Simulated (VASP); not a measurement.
# Pt (Fm-3m) in VASP: a series of runs

Runs on Pt. Level: LDA. Tasks: elastic constants.

All numbers are computed with VASP 6.6.1; they aren't measurements. Logs are shortened: lines on timing, memory, paths and dates and some standing lists are left out, and cuts for length are marked.

### Step 1. The cell of the first run

It takes space group Fm-3m (No. 225, cubic). The conventional cell has a = 3.887 Å, b = 3.887 Å, c = 3.887 Å, α = 90.00°, β = 90.00°, γ = 90.00°. Within 3.6 Å of Pt (site symmetry m-3m) lie 12 Pt at 2.75 Å.

### Step 2. Elastic constants, LDA

Input file INCAR:

```
ALGO = Normal
EDIFF = 1E-8
ENCUT = 600
IBRION = 6
ISIF = 3
ISMEAR = -1
LASPH = True
LCHARG = True
LREAL = False
LWAVE = False
NELM = 100
NFREE = 2
NSW = 1
POTIM = 0.015
PREC = Accurate
SIGMA = 0.1
```

Input file KPOINTS:

```
k-points
0
Gamma
  24 24 24
```

Input file POSCAR:

```
Pt
1.0
    0.0000000000      1.9436077916      1.9436077916
    1.9436077916      0.0000000000      1.9436077916
    1.9436077916      1.9436077916      0.0000000000
Pt
1
Direct
    0.0000000000      0.0000000000      0.0000000000
```

Potentials or basis: VASP PAW LDA potentials, release 64 (Pt).

Command:

```console
$ cat potpaw_LDA.64/Pt/POTCAR > POTCAR
$ mpirun -np 1 vasp_std > vasp.out
```

OUTCAR:

```text
EDIFF = 1E-8
   ENCUT = 600
   IBRION = 6
   ISIF = 3
   ISMEAR = -1
   LASPH = True
   LREAL = False
   NELM = 100
   NFREE = 2
   NSW = 1
   POTIM = 0.015
   PREC = Accurate

 ion  position               nearest neighbor table
   1  0.000  0.000  0.000-

  LATTYP: Found a face centered cubic cell.
 ALAT       =     3.8872155832

  Lattice vectors:

 A1 = (   0.0000000000,   1.9436077916,   1.9436077916)
 A2 = (   1.9436077916,   0.0000000000,   1.9436077916)
 A3 = (   1.9436077916,   1.9436077916,   0.0000000000)

Analysis of symmetry for initial positions (statically):
=====================================================================
 Subroutine PRICEL returns:
 Original cell was already a primitive cell.

 Routine SETGRP: Setting up the symmetry group for a
 face centered cubic supercell.

 Subroutine GETGRP returns: Found 48 space group operations
 (whereof 48 operations were pure point group operations)
 out of a pool of 48 trial point group operations.

The static configuration has the point symmetry O_h .

Analysis of symmetry for dynamics (positions and initial velocities):
=====================================================================
 Subroutine PRICEL returns:
 Original cell was already a primitive cell.

 Routine SETGRP: Setting up the symmetry group for a
 face centered cubic supercell.

 Subroutine GETGRP returns: Found 48 space group operations
 (whereof 48 operations were pure point group operations)
 out of a pool of 48 trial point group operations.

The dynamic configuration has the point symmetry O_h .

 Subroutine INISYM returns: Found 48 space group operations
 (whereof 48 operations are pure point group operations),
 and found     1 'primitive' translations

----------------------------------------------------------------------------------------

                                     Primitive cell

  volume of cell :      14.6844

  direct lattice vectors                    reciprocal lattice vectors
[... 327 lines left out ...]
 fundamental gap:      0.0032416926
 Fermi energy:        11.6747744879

 k-point     1 :       0.0000    0.0000    0.0000
  band No.  band energies     occupation
      1       1.1181      2.00000
      2       7.6809      2.00000
      3       7.6809      2.00000
      4       7.6809      2.00000
      5       9.9705      2.00000
      6       9.9705      2.00000
      7      26.2074      0.00000
      8      31.2803      0.00000
      9      31.2803      0.00000
[... 265 lines left out ...]
 k-point    24 :       0.4583    0.0417    0.0000
  band No.  band energies     occupation
      1       4.0823      2.00000
      2       7.6016      2.00000
      3       7.7139      2.00000
      4      10.1140      2.00000
      5      11.6764      0.99198
      6      11.9404      0.13127
      7      18.4399      0.00000
      8      26.0355      0.00000
      9      30.7670      0.00000

 [... further k-points ...]
[... 5 lines left out ...]
  --------------------------------------------------------------------------------------
  -------------------------------------------------------------------------------------
  Total        0.2591540      0.2591540      0.2591540      0.0000000      0.0000000      0.0000000
  in kB       28.2756498     28.2756498     28.2756498      0.0000000      0.0000000      0.0000000
  external PRESSURE =      28.2756498 kB  Pullay stress =       0.0000000 kB
[... 16 lines left out ...]
  FREE ENERGIE OF THE ION-ELECTRON SYSTEM (eV)
  ---------------------------------------------------
  free  energy   TOTEN  =        -7.5333024160 eV

  energy  without entropy=       -7.4804839198  energy(sigma->0) =       -7.50689317

 INTERNAL STRAIN TENSORS FROM STRAINED CELLS
 ============================================

 INTERNAL STRAIN TENSOR FOR ION    1 for displacements in x,y,z  (eV/Angst):
          X           Y           Z          XY          YZ          ZX
  --------------------------------------------------------------------------------
  x    -0.00000     0.00000     0.00000     0.00000     0.00000     0.00000
  y    -0.00000     0.00000    -0.00000     0.00000     0.00000     0.00000
  z     0.00000     0.00000    -0.00000     0.00000    -0.00000     0.00000

 INTERNAL STRAIN TENSORS FROM DISPLACED ATOMS
 ============================================

 INTERNAL STRAIN TENSOR FOR ION    1 for displacements in x,y,z  (eV/Angst):
          X           Y           Z          XY          YZ          ZX
  --------------------------------------------------------------------------------
  x     0.00000     0.00000     0.00000     0.00000     0.00000     0.00000
  y     0.00000     0.00000     0.00000     0.00000     0.00000     0.00000
  z     0.00000     0.00000     0.00000     0.00000     0.00000     0.00000

 Eigenvectors and eigenvalues of the dynamical matrix
 ----------------------------------------------------

   1 f  =    0.000000 THz     0.000000 2PiTHz    0.000000 cm-1     0.000000 meV
             X         Y         Z           dx          dy          dz
      0.000000  0.000000  0.000000    -0.210818   -0.977525    0.000000

   2 f  =    0.000000 THz     0.000000 2PiTHz    0.000000 cm-1     0.000000 meV
             X         Y         Z           dx          dy          dz
      0.000000  0.000000  0.000000    -0.977525    0.210818    0.000000

   3 f  =    0.000000 THz     0.000000 2PiTHz    0.000000 cm-1     0.000000 meV
             X         Y         Z           dx          dy          dz
      0.000000  0.000000  0.000000     0.000000    0.000000    1.000000

--------------------------------------------------------------------------------------------------------

 ELASTIC MODULI CONTR FROM IONIC RELAXATION (kBar)
 Direction    XX          YY          ZZ          XY          YZ          ZX
 --------------------------------------------------------------------------------
 XX           0.0000      0.0000      0.0000      0.0000      0.0000      0.0000
 YY           0.0000      0.0000      0.0000      0.0000      0.0000      0.0000
 ZZ           0.0000      0.0000      0.0000      0.0000      0.0000      0.0000
 XY           0.0000      0.0000      0.0000      0.0000      0.0000      0.0000
 YZ           0.0000      0.0000      0.0000      0.0000      0.0000      0.0000
 ZX           0.0000      0.0000      0.0000      0.0000      0.0000      0.0000
 --------------------------------------------------------------------------------

 TOTAL ELASTIC MODULI (kBar)
 Direction    XX          YY          ZZ          XY          YZ          ZX
 --------------------------------------------------------------------------------
 XX        3955.0567   2785.1845   2785.1845      0.0000      0.0000      0.0000
 YY        2785.1845   3955.0567   2785.1845     -0.0000      0.0000      0.0000
 ZZ        2785.1845   2785.1845   3955.0567     -0.0000      0.0000      0.0000
 XY           0.0000     -0.0000     -0.0000    989.8725     -0.0000     -0.0000
 YZ           0.0000      0.0000      0.0000     -0.0000    989.8725     -0.0000
 ZX           0.0000      0.0000      0.0000     -0.0000     -0.0000    989.8725
 --------------------------------------------------------------------------------
```

stdout:

```text
POSCAR found type information on POSCAR Pt
 POSCAR found :  1 types and       1 ions
 scaLAPACK will be used
 LDA part: xc-table for (Slater(with rela. corr.)+CA(PZ))
 , standard interpolation
 POSCAR, INCAR and KPOINTS ok, starting setup
 FFT: planning ... GRIDC
 FFT: planning ... GRID_SOFT
 FFT: planning ... GRID
 WAVECAR not read
 entering main loop
 Found     1 degrees of freedom:
 Adding 6 more for cell shape distortion
 Finite differences POTIM= 0.01500 DOF=   7
 bond charge predicted
 Finite differences progress:
 bond charge predicted
 Finite differences progress:
 bond charge predicted
 Finite differences progress:
 bond charge predicted
 Finite differences progress:
 bond charge predicted
 Finite differences progress:
 bond charge predicted
 Finite differences progress:
 bond charge predicted
 Finite differences progress:
 bond charge predicted
 Finite differences progress:
 bond charge predicted
 Finite differences progress:
 bond charge predicted
 Finite differences progress:
 bond charge predicted
 Finite differences progress:
 bond charge predicted
 Finite differences progress:
 bond charge predicted
 Finite differences progress:
 bond charge predicted
 Finite differences progress:
```

Run time: 31 min. Hardware: 1 thread of Intel Xeon Platinum 8259CL at 2.50GHz (Skylake/Cascade Lake), shared host; peak memory 1.2 GiB.

What came out:

| Quantity | Value |
| --- | --- |
| Elastic constants C11, C12, C44 | 398, 281, 99 GPa |
| Voigt bulk modulus | 320 GPa |

Elastic tensor in Voigt notation (GPa, in the Cartesian axes of the cell as first typed):
```
398 281 281   0   0   0
281 398 281   0   0   0
281 281 398   0   0   0
  0   0   0  99   0   0
  0   0   0   0  99   0
  0   0   0   0   0  99
```

Clamped-ion elastic tensor (GPa):
```
398 281 281   0   0   0
281 398 281   0   0   0
281 281 398   0   0   0
  0   0   0  99   0   0
  0   0   0   0  99   0
  0   0   0   0   0  99
```

Note on the elastic constants: the cell is under a pressure of 2.8 GPa, the mean of the first three numbers on the first "in kB" line of OUTCAR. By convention, VASP's IBRION = 6 tables give the curvature of the energy in logarithmic strain, while the moduli and stability follow from the slopes of stress against strain. In a stressed cell the two differ by the pressure in the nine constants of the upper-left block (C11, C12, …, C33). So 2.8 GPa was added to those nine, and the others, such as C44, are unchanged. That makes C11 398 GPa in place of 396, and the Voigt bulk modulus 320 GPa in place of 318. The table in the OUTCAR excerpt is as VASP printed it.

Caveat: the cell is under stress, which shifts elastic constants; spin-orbit coupling is left out, which moves the levels of the heavy elements.

### Step 3. Elastic constants, LDA

This run uses another cell than the first one, of 14.73 Å³/atom.

Input file INCAR:

```
PREC = Accurate
ENCUT = 600
EDIFF = 1E-8
ISMEAR = -1
SIGMA = 0.1
LREAL = False
LASPH = True
NELM = 60
ALGO = Normal
ISIF = 3
LWAVE = False
LCHARG = False
GGA = CA
IBRION = 6
NFREE = 2
POTIM = 0.015
NSW = 1
```

Input file KPOINTS:

```
Automatic mesh
0
Gamma
  24 24 24
```

Input file POSCAR:

```
Pt
1.0
    0.0000000000      1.9456028653      1.9456028653
    1.9456028653      0.0000000000      1.9456028653
    1.9456028653      1.9456028653      0.0000000000
Pt
1
Direct
    0.0000000000      0.0000000000      0.0000000000
```

Potentials or basis: VASP PAW LDA potentials, release 64 (Pt).

Command:

```console
$ cat potpaw_LDA.64/Pt/POTCAR > POTCAR
$ mpirun -np 1 vasp_std > vasp.out
```

Run time: 28 min. Hardware: 1 thread of Intel Xeon Platinum 8259CL at 2.50GHz (Skylake/Cascade Lake), shared host; peak memory 1.2 GiB.

The run converged. Its results:

```yaml
Elastic_constants_C11_C12_C44: 392, 277, 97 GPa
Voigt_bulk_modulus: 315 GPa
```

Elastic tensor in Voigt notation (GPa, in the Cartesian axes of the cell as first typed):
```
392 277 277   0   0   0
277 392 277   0   0   0
277 277 392   0   0   0
  0   0   0  97   0   0
  0   0   0   0  97   0
  0   0   0   0   0  97
```

Clamped-ion elastic tensor (GPa):
```
392 277 277   0   0   0
277 392 277   0   0   0
277 277 392   0   0   0
  0   0   0  97   0   0
  0   0   0   0  97   0
  0   0   0   0   0  97
```

Note on the elastic constants: here the cell is under a pressure of 1.9 GPa, so 1.9 GPa was added to the nine constants of the upper-left block (C11, C12, …, C33). That makes C11 392 GPa in place of 390, and the Voigt bulk modulus 315 GPa in place of 313.

Caveat: the cell is under stress, which shifts elastic constants; spin-orbit coupling is left out, which moves the levels of the heavy elements.

### Step 4. Elastic constants, LDA

This run uses another cell than the first one, of 14.78 Å³/atom.

Input file INCAR:

```
PREC = Accurate
ENCUT = 600
EDIFF = 1E-8
ISMEAR = -1
SIGMA = 0.1
LREAL = F
LASPH = T
NELM = 100
ALGO = Normal
ISIF = 3
LWAVE = F
LCHARG = F
IBRION = 6
NFREE = 2
POTIM = 0.015
NSW = 1
```

KPOINTS is that of step 3.

Input file POSCAR:

```
Pt
1.0
    0.0000000000      1.9476302508      1.9476302508
    1.9476302508      0.0000000000      1.9476302508
    1.9476302508      1.9476302508      0.0000000000
Pt
1
Direct
    0.0000000000      0.0000000000      0.0000000000
```

Potentials or basis: VASP PAW LDA potentials, release 64 (Pt).

Command:

```console
$ cat potpaw_LDA.64/Pt/POTCAR > POTCAR
$ mpirun -np 1 vasp_std > vasp.out
```

OUTCAR:

```text
PREC = Accurate
   ENCUT = 600
   EDIFF = 1E-8
   ISMEAR = -1
   LREAL = F
   LASPH = T
   NELM = 100
   ISIF = 3
   IBRION = 6
   NFREE = 2
   POTIM = 0.015
   NSW = 1

 ion  position               nearest neighbor table
   1  0.000  0.000  0.000-

  LATTYP: Found a face centered cubic cell.
 ALAT       =     3.8952605016

  Lattice vectors:

[... 719 lines left out ...]
      0.000000  0.000000  0.000000    -0.914811    0.403883    0.000000

   2 f/i=    0.000000 THz     0.000000 2PiTHz    0.000000 cm-1     0.000000 meV
             X         Y         Z           dx          dy          dz
      0.000000  0.000000  0.000000     0.000000    0.000000    1.000000

   3 f/i=    0.000000 THz     0.000000 2PiTHz    0.000000 cm-1     0.000000 meV
             X         Y         Z           dx          dy          dz
      0.000000  0.000000  0.000000    -0.403883   -0.914811    0.000000

--------------------------------------------------------------------------------------------------------

 ELASTIC MODULI CONTR FROM IONIC RELAXATION (kBar)
 Direction    XX          YY          ZZ          XY          YZ          ZX
 --------------------------------------------------------------------------------
 XX           0.0000      0.0000      0.0000      0.0000      0.0000      0.0000
 YY           0.0000      0.0000      0.0000      0.0000      0.0000      0.0000
 ZZ           0.0000      0.0000      0.0000      0.0000      0.0000      0.0000
 XY           0.0000      0.0000      0.0000      0.0000      0.0000      0.0000
 YZ           0.0000      0.0000      0.0000      0.0000      0.0000      0.0000
 ZX           0.0000      0.0000      0.0000      0.0000      0.0000      0.0000
 --------------------------------------------------------------------------------

 TOTAL ELASTIC MODULI (kBar)
 Direction    XX          YY          ZZ          XY          YZ          ZX
 --------------------------------------------------------------------------------
 XX        3852.1398   2709.8382   2709.8382      0.0000      0.0000      0.0000
 YY        2709.8382   3852.1398   2709.8382      0.0000      0.0000     -0.0000
 ZZ        2709.8382   2709.8382   3852.1398      0.0000      0.0000      0.0000
 XY           0.0000      0.0000      0.0000    954.5597      0.0000      0.0000
 YZ           0.0000      0.0000      0.0000      0.0000    954.5597      0.0000
 ZX           0.0000     -0.0000      0.0000      0.0000      0.0000    954.5597
 --------------------------------------------------------------------------------
```

OSZICAR:

```text
N       E                     dE             d eps       ncg     rms          rms(c)
DAV:   1     0.404813628035E+02    0.40481E+02   -0.60483E+03  7586   0.117E+03
DAV:   2    -0.748148187847E+01   -0.47963E+02   -0.46146E+02  7860   0.201E+02
DAV:   3    -0.796649150528E+01   -0.48501E+00   -0.48008E+00  8801   0.206E+01
[... 153 lines left out ...]
DAV:   2    -0.753487908349E+01   -0.29294E-02   -0.33361E-02  7869   0.204E+00    0.813E-02
DAV:   3    -0.753437886934E+01    0.50021E-03   -0.17211E-03  7853   0.323E-01    0.461E-03
DAV:   4    -0.753437894183E+01   -0.72486E-07   -0.13602E-05  8524   0.375E-02    0.240E-03
DAV:   5    -0.753437881586E+01    0.12597E-06   -0.24309E-07  8350   0.428E-03    0.916E-04
DAV:   6    -0.753437876872E+01    0.47139E-07   -0.19609E-08  7470   0.106E-03    0.329E-05
DAV:   7    -0.753437877294E+01   -0.42209E-08   -0.37744E-10  4118   0.182E-04
  15 F= -.75343788E+01 E0= -.75077522E+01  d E =-.532531E-01
```

stdout:

```text
POSCAR found type information on POSCAR Pt
 POSCAR found :  1 types and       1 ions
 scaLAPACK will be used
 LDA part: xc-table for (Slater(with rela. corr.)+CA(PZ))
 , standard interpolation
 POSCAR, INCAR and KPOINTS ok, starting setup
 FFT: planning ... GRIDC
 FFT: planning ... GRID_SOFT
 FFT: planning ... GRID
 WAVECAR not read
 entering main loop
 Found     1 degrees of freedom:
 Adding 6 more for cell shape distortion
 Finite differences POTIM= 0.01500 DOF=   7
 bond charge predicted
 Finite differences progress:
 bond charge predicted
 Finite differences progress:
 bond charge predicted
 Finite differences progress:
 bond charge predicted
 Finite differences progress:
 bond charge predicted
 Finite differences progress:
 bond charge predicted
 Finite differences progress:
 bond charge predicted
 Finite differences progress:
 bond charge predicted
 Finite differences progress:
 bond charge predicted
 Finite differences progress:
 bond charge predicted
 Finite differences progress:
 bond charge predicted
 Finite differences progress:
 bond charge predicted
 Finite differences progress:
 bond charge predicted
 Finite differences progress:
 bond charge predicted
 Finite differences progress:
```

It took 30 min on 1 thread of Intel Xeon Platinum 8259CL at 2.50GHz (Skylake/Cascade Lake), shared host; peak memory 1.2 GiB.

What came out:

```
Elastic constants C11, C12, C44 : 386, 272, 95 GPa
Voigt bulk modulus              : 310 GPa
```

Elastic tensor in Voigt notation (GPa, in the Cartesian axes of the cell as first typed):
```
386 272 272   0   0   0
272 386 272   0   0   0
272 272 386   0   0   0
  0   0   0  95   0   0
  0   0   0   0  95   0
  0   0   0   0   0  95
```

Clamped-ion elastic tensor (GPa):
```
386 272 272   0   0   0
272 386 272   0   0   0
272 272 386   0   0   0
  0   0   0  95   0   0
  0   0   0   0  95   0
  0   0   0   0   0  95
```

Note on the elastic constants: here the cell is under a pressure of 0.88 GPa, so 0.88 GPa was added to the nine constants of the upper-left block (C11, C12, …, C33). That makes C11 386 GPa in place of 385, and the Voigt bulk modulus 310 GPa in place of 309. The table in the OUTCAR excerpt is as VASP printed it.

Caveat: spin-orbit coupling is left out, which moves the levels of the heavy elements.
